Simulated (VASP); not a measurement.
Runs of VASP 6.6.1 on HfN. The structure is that of space group I-4m2 (No. 119), or close to it. The cells are those of the table. 

```tsv
cell	gap on the mesh (eV)	pressure (GPa)
a = 3.706, b = 3.706, c = 3.472 Å, angles 62.1, 62.1, 55.9°, 2 atoms	none	(a)
a = 3.741, b = 3.741, c = 3.472 Å, angles 62.4, 62.4, 55.3°, 2 atoms	none	-24.2
a = 3.672, b = 3.672, c = 3.472 Å, angles 61.8, 61.8, 56.4°, 2 atoms	none	-20.5
a = 3.604, b = 3.604, c = 3.472 Å, angles 61.2, 61.2, 57.6°, 2 atoms	none	-15.9
```

Alike in all rows: task single point; level r2SCAN; potentials or basis VASP PAW PBE potentials, release 64 (Hf_pv, N); no spin polarisation; k mesh 16 × 16 × 16; cutoff (eV) 520; smearing gaussian 0.15 eV.

Estimate the missing entries.

(a) -22.4.

Caveats: the PAW data sets were made with another functional, which shifts forces and pressure a little; spin-orbit coupling is left out, which moves the levels of the heavy elements; an odd number of electrons without spin polarisation forces a metal; a magnetic or distorted state may lie lower; the stress differs along the axes, from -37 to -15 GPa (at least some runs); the stress differs along the axes, from -40 to -16 GPa (at least some runs); the stress differs along the axes, from -33 to -14 GPa (at least some runs).

A k mesh can miss the band edges, and the runs leave out spin-orbit coupling on Hf.

A gap of «none» marks levels without a gap at the run's occupations.

Time and hardware: 4 timed runs behind this (r2SCAN single point; inputs of 2 atoms) needed 9 to 11 min of wall time each, on one MPI rank of Intel Xeon Platinum 8375C (Ice Lake). Launch command: `mpirun -np 1 vasp_std > vasp.out`. The hosts were shared with other jobs.
